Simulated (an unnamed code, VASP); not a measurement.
**TaSi2 in VASP and in the unnamed code**

INCAR

```
PREC = Accurate
ENCUT = 520
EDIFF = 1E-6
ISMEAR = 0
SIGMA = 0.15
LREAL = False
LASPH = True
NELM = 60
ALGO = Normal
ISIF = 2
LWAVE = False
LCHARG = False
GGA = PS
NBANDS = 38
```

KPOINTS

```
regular mesh
0
Gamma
  12 12 6
```

File POSCAR:

```
TaSi2
1.0
    4.6181605319      0.0000000000      0.0000000000
   -2.3090802659      3.9994443394      0.0000000000
    0.0000000000      0.0000000000      6.4578008952
Ta Si
3 6
Direct
    0.5000000000      0.0000000000      0.0000000000
    0.5000000000      0.5000000000      0.6666666667
    0.0000000000      0.5000000000      0.3333333333
    0.1592827538      0.3185655077      0.0000000000
    0.8407172462      0.1592827538      0.6666666667
    0.6814344923      0.8407172462      0.3333333333
    0.8407172462      0.6814344923      0.0000000000
    0.1592827538      0.8407172462      0.6666666667
    0.3185655077      0.1592827538      0.3333333333
```

Input for the unnamed code:

```yaml
crystal:
  lattice:
    - [4.6181605319, 0.0, 0.0]
    - [-2.3090802659, 3.9994443394, 0.0]
    - [0.0, 0.0, 6.4578008952]
  atoms:
    - { symbol: Ta, position: [0.5, 0.0, 0.0] }
    - { symbol: Ta, position: [0.5, 0.5, 0.6666666667] }
    - { symbol: Ta, position: [0.0, 0.5, 0.3333333333] }
    - { symbol: Si, position: [0.1592827538, 0.3185655077, 0.0] }
    - { symbol: Si, position: [0.8407172462, 0.1592827538, 0.6666666667] }
    - { symbol: Si, position: [0.6814344923, 0.8407172462, 0.3333333333] }
    - { symbol: Si, position: [0.8407172462, 0.6814344923, 0.0] }
    - { symbol: Si, position: [0.1592827538, 0.8407172462, 0.6666666667] }
    - { symbol: Si, position: [0.3185655077, 0.1592827538, 0.3333333333] }
basis:
  ecutwfc: 420
kpoints:
  mp_grid: { grid: [12, 12, 6] }
hamiltonian:
  xc: pbesol
scf:
  occupations: { method: gaussian, width: 0.15 }
output:
  forces: true
  stress: true
  eigenvalues: true
```

Change from the starting cell: strain -0.030 along x and y, -0.015 along z, atoms carried along.

Alike in both runs: task single point; functional PBEsol; k mesh 12 × 12 × 6; occupations gaussian, width 0.15 eV; no spin polarisation.

|  | VASP | unnamed code |
| --- | --- | --- |
| version | VASP 6.6.1 | unnamed code |
| potentials or method | VASP PAW PBE potentials, release 64 (Ta_pv, Si) | scalar-relativistic, plane waves, PAW |
| plane-wave cutoff (eV) | 520 | 420 |
| valence electrons in the cell | 57 | 63 |

|  | VASP | unnamed code | unnamed code less VASP |
| --- | --- | --- | --- |
| gap on the k mesh at the Fermi level (eV) | none | none | - |
| pressure (GPa) | 17.8 | 17.3 | -0.49 |
| traceless stress, the component that is largest in VASP (GPa) | -2.15 | -2.21 | -0.066 |
| rms of the force components (eV/Å) | 0.037 | 0.038 | +0.0013 |

VASP's potentials were made for PBE, not for PBEsol. Atom by atom the forces differ by 0.001 eV/Å (rms over components). A gap of «none» marks a metal or a gap that the smearing closes. VASP's potentials hold 57 valence electrons a cell and the unnamed code's 63, so a difference there can come from the potentials and not from the codes.

Neither program's run includes spin-orbit coupling.

How long it took:

- unnamed code: 17 s of wall time on 2 threads of an Arm Neoverse V2, started by `dft run input.yaml --threads 2 --pin off --max-ram 5120MiB --backend cpu --events-out ev --progress --plain --runs-dir out`.

Each run was timed once on a host shared with other jobs, which can slow it. A time includes anything else that the run computed. The unnamed code was a development build. These times show the scale of the cost.
